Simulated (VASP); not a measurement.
A run of VASP 6.6.1 is set up as follows.

INCAR

```
SYSTEM = NaCl
ALGO = Normal
EDIFF = 1E-6
ENCUT = 500
GGA = PE
GGA_COMPAT = .FALSE.
ISIF = 2
ISMEAR = 0
LASPH = .TRUE.
LCHARG = .TRUE.
LELF = .TRUE.
LREAL = .FALSE.
LVHAR = .TRUE.
LWAVE = .FALSE.
NBANDS = 22
NELM = 120
PREC = Accurate
SIGMA = 0.02
```

The input KPOINTS:

```
k-points
0
G
  6 6 4
  0 0 0
```

File POSCAR:

```
NaCl
1.0
    4.0388524507      0.0000000000      0.0000000000
    0.0000000000      4.0388524507      0.0000000000
    0.0000000000      0.0000000000      5.6878334591
Na Cl
2 2
Direct
    0.0000000000      0.0000000000      0.0000000000
    0.5000000000      0.5000000000      0.5000000000
    0.5000000000      0.5000000000      0.0000000000
    0.0000000000      0.0000000000      0.5000000000
```

Potentials or basis: VASP PAW PBE potentials, release 64 (Na_pv, Cl).

Run with:

```bash
$ cat potpaw_PBE.64/Na_pv/POTCAR potpaw_PBE.64/Cl/POTCAR > POTCAR
$ mpirun -np 1 vasp_std > vasp.out
```

Problem. Predict the band gap on the k mesh.

Solution. 4.98 eV.

Problem. What does it give for the pressure?

Solution. -0.1 GPa.

Stress tensor (GPa, compression positive):
```
-0.19  0.00  0.00
 0.00 -0.19  0.00
 0.00  0.00 -0.04
```

Timing: the PBE single point behind this (4 atoms in its input) took 48 s of wall time on one MPI rank of Intel Xeon (Emerald Rapids). The host was shared, so the time is rough.
